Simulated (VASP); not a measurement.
Here is a VASP 6.6.1 calculation.

Contents of INCAR:

```
SYSTEM = Si16C17
PREC     = Accurate       ! precision mode
ENCUT    = 520            ! plane-wave cutoff, eV
EDIFF    = 1E-7           ! SCF threshold, eV
ISMEAR   = 0              ! smearing method
SIGMA    = 0.01           ! smearing width, eV
LREAL    = Auto         
LASPH    = .TRUE.         ! aspherical terms in the spheres
NELM     = 150            ! most SCF steps
ALGO     = Normal         ! electronic algorithm
ISIF     = 2              ! what is computed and relaxed
LWAVE    = .FALSE.        ! write WAVECAR
LCHARG   = .TRUE.         ! write CHGCAR
ISPIN    = 2              ! spin polarisation
MAGMOM   = 0 0 0.091 0 0 0 0 0 0.091 0.091 0.091 0 0.091 0.091 0 0 0 0 0.091 0.091 0 0 0 0 0 0 0.091 0 0 0.091 0 0 0.091 ! initial moments
LORBIT   = 11             ! projections on sites
GGA      = PE             ! functional
LELF     = .TRUE.         ! ELF
LVHAR    = .TRUE.       
NBANDS   = 92             ! bands
NELECT   = 131.0
```

Contents of KPOINTS:

```
Automatic mesh
0
Gamma
  2 2 2
  0.5 0.5 0.5
```

The input POSCAR:

```
Si16C17
1.0
   -4.3797259441     -4.3797259441      4.3797259441
    4.3797259441      4.3797259441      4.3797259441
   -4.3797259441      4.3797259441     -4.3797259441
Si C
16 17
Direct
    0.0053450527      0.2646510732      0.0003644455
    0.2363639587      0.2459500638      0.7406584377
    0.0213990842      0.5166277507      0.7487314941
    0.5164248482      0.2670679295      0.5166272400
    0.2569486781      0.5075940299      0.5003692121
    0.0000656423      0.7507140383      0.4840444962
    0.7550074667      0.2466689984      0.2600722027
    0.4960327387      0.5056676362      0.2600884433
    0.2729939140      0.7682262220      0.2519961267
    0.0175724192      0.0236516771      0.2519769172
    0.6696788740      0.4203380706      0.0005495510
    0.5139696200      0.7560107821      0.0003623188
    0.2585556460      0.0092124771      0.0003184564
    0.7659751330      0.7720646221      0.7487345374
    0.4953075616     -0.0129818955      0.7406754709
    0.7569514299      0.0076030216      0.5003716249
    0.2508421597      0.5127959094      0.2533566350
    0.4702567906      0.4916563369      0.0004067791
    0.2691649926      0.7636539944      0.0003729840
    0.7906621059      0.5413205465      0.7663429345
    0.5091752169      0.7485448297      0.7473994203
    0.2498723090      0.0005211761      0.7407201006
    0.0063950155      0.5051669942      0.4926863223
    0.7545272306      0.7570499151      0.4926962242
    0.5140541266      0.0128689456      0.5080376738
    0.2622234709      0.2646990212      0.5080277697
    0.0244742310      0.7751257386      0.2341316166
    0.7621387076      0.0014887117      0.2533446614
    0.5094791994      0.2601250559      0.2598863225
    0.0129897577      0.0198321254      0.0003664521
    0.7409837518      0.2208956440      0.0004086423
   -0.0021080339      0.2598319919      0.7473957495
   -0.1367744451      0.6137703685      0.0001956891
```

Potentials or basis: VASP PAW PBE potentials, release 64 (Si, C).

Run with:

```sh
$ cat potpaw_PBE.64/Si/POTCAR potpaw_PBE.64/C/POTCAR > POTCAR
$ mpirun -np 1 vasp_std > vasp.out
```

Task: What does it give for the net moment?

Result: 1.00 μB per cell.

Task: Estimate the largest force.

Result: 0.035 eV/Å.

Forces in eV/Å, atoms in the order of the input:
```
Si   0.000  0.001 -0.006
Si   0.000  0.001  0.006
Si   0.008  0.008 -0.004
Si  -0.002  0.001 -0.002
Si  -0.001  0.001 -0.002
Si   0.004 -0.005 -0.001
Si   0.000  0.002  0.005
Si   0.000 -0.001  0.004
Si   0.009  0.007 -0.001
Si  -0.008 -0.009 -0.003
Si  -0.001  0.000  0.022
Si  -0.003 -0.001 -0.005
Si  -0.001  0.002  0.003
Si  -0.007 -0.008 -0.005
Si   0.003  0.002  0.005
Si   0.000  0.001 -0.003
C    0.002  0.003  0.003
C    0.005  0.002 -0.003
C    0.003  0.004  0.006
C    0.021 -0.024  0.003
C    0.002 -0.003  0.000
C   -0.004  0.000  0.005
C   -0.005 -0.001 -0.007
C   -0.001  0.004 -0.003
C   -0.002 -0.006 -0.004
C    0.004  0.001 -0.004
C   -0.025  0.024  0.003
C   -0.002  0.001  0.001
C    0.001 -0.004  0.002
C   -0.001 -0.001  0.008
C   -0.005 -0.005 -0.004
C    0.004  0.004  0.004
C    0.003 -0.001 -0.022
```

Caveat: the cell carries a net charge on a neutralising background, which shifts energy and pressure; the cell differs from its parent crystal (with an interstitial atom, then relaxed in part).

The PBE single point behind this (33 atoms in its input) took 11 min on one MPI rank of virtual AMD Turin. The host was shared with other jobs.
